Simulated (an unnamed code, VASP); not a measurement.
## TiO2: VASP beside the unnamed code

The input INCAR:

```
SYSTEM = TiO2
PREC = Accurate ; ENCUT = 600
EDIFF = 1E-6 ; ISMEAR = 0
SIGMA = 0.05 ; LREAL = .FALSE.
LASPH = .TRUE. ; NELM = 120
ALGO = Normal ; ISIF = 2
LWAVE = .FALSE. ; LCHARG = .TRUE.
GGA = PE ; IVDW = 12
LELF = .TRUE. ; LVHAR = .TRUE.
NBANDS = 60 ; GGA_COMPAT = .FALSE.
```

KPOINTS

```
regular mesh
0
G
  9 6 3
  0 0 0
```

POSCAR

```
TiO2
1.0
    1.4862023626     -2.5741780023      0.0000000000
    1.4862023626     -0.8580593341     -4.8692577686
    9.9080157506      4.5763164487     -3.2461718457
Ti O
4 8
Direct
    0.0000000000     -0.6333666667      0.9500500000
    0.5000000000     -0.1333666667      0.2000500000
    0.0000000000     -0.3000333333      0.4500500000
    0.5000000000     -0.4667000000      0.7000500000
    0.9006209969      0.1319890066      0.1001534995
    0.4006209968     -0.0346776600      0.3501534995
    0.9006209969     -0.2013443267      0.6001534995
    0.4006209969     -0.3680109934      0.8501534995
    0.5993790032      0.7679443267      0.0499465005
    0.0993790032      0.6012776600      0.2999465005
    0.5993790032      0.4346109934      0.5499465005
    0.0993790032      0.2679443267      0.7999465005
```

Input for the unnamed code:

```yaml
crystal:
  lattice:
    - [1.4862023626, -2.5741780023, 0.0]
    - [1.4862023626, -0.8580593341, -4.8692577686]
    - [9.9080157506, 4.5763164487, -3.2461718457]
  atoms:
    - { symbol: Ti, position: [0.0, -0.6333666667, 0.95005] }
    - { symbol: Ti, position: [0.5, -0.1333666667, 0.20005] }
    - { symbol: Ti, position: [0.0, -0.3000333333, 0.45005] }
    - { symbol: Ti, position: [0.5, -0.4667, 0.70005] }
    - { symbol: O, position: [0.9006209969, 0.1319890066, 0.1001534995] }
    - { symbol: O, position: [0.4006209968, -0.03467766, 0.3501534995] }
    - { symbol: O, position: [0.9006209969, -0.2013443267, 0.6001534995] }
    - { symbol: O, position: [0.4006209969, -0.3680109934, 0.8501534995] }
    - { symbol: O, position: [0.5993790032, 0.7679443267, 0.0499465005] }
    - { symbol: O, position: [0.0993790032, 0.60127766, 0.2999465005] }
    - { symbol: O, position: [0.5993790032, 0.4346109934, 0.5499465005] }
    - { symbol: O, position: [0.0993790032, 0.2679443267, 0.7999465005] }
basis:
  ecutwfc: 520.0
kpoints:
  mp_grid: { grid: [9, 6, 3] }
hamiltonian:
  xc: pbe
  pseudopotentials: { kind: paw, paw: { folder: soft_1 } }
  dispersion: d3bj
scf:
  occupations: { method: gaussian, width: 0.05 }
output:
  forces: true
  stress: true
  eigenvalues: true
  write_density: true
  write_potential: true
  elf: true
  volumetric_format: npy
```

Alike in both runs: task single point; functional PBE; dispersion D3(BJ); k mesh 9 × 6 × 3; occupations gaussian, width 0.05 eV; no spin polarisation.

|  | VASP | unnamed code |
| --- | --- | --- |
| version | VASP 6.6.1 | unnamed code |
| potentials or method | VASP PAW PBE potentials, release 64 (Ti_sv, O) | scalar-relativistic, plane waves, PAW |
| plane-wave cutoff (eV) | 600 | 520 |
| valence electrons in the cell | 96 | 96 |

|  | VASP | unnamed code | unnamed code less VASP |
| --- | --- | --- | --- |
| gap on the k mesh at the Fermi level (eV) | 0.62 | 0.63 | +0.013 |
| least direct gap on the mesh (eV) | 0.62 | 0.64 | +0.015 |
| pressure (GPa) | 2.1 | 1.6 | -0.49 |
| traceless stress, the component that is largest in VASP (GPa) | -6.51 | -6.19 | +0.324 |
| rms of the force components (eV/Å) | 1.688 | 1.663 | -0.0242 |

Atom by atom the forces differ by 0.053 eV/Å (rms over components).

Cost of the runs:

- unnamed code: 170 s of wall time on 2 threads of an Arm Neoverse N1, started by `dft run input.yaml --threads 2 --pin off --max-ram 4096MiB --backend cpu --events-out ev --progress --plain --runs-dir out`.

Each time is that of a single run on a host shared with other jobs, which can slow it. A time includes anything else that the run computed. The unnamed code was a development build.
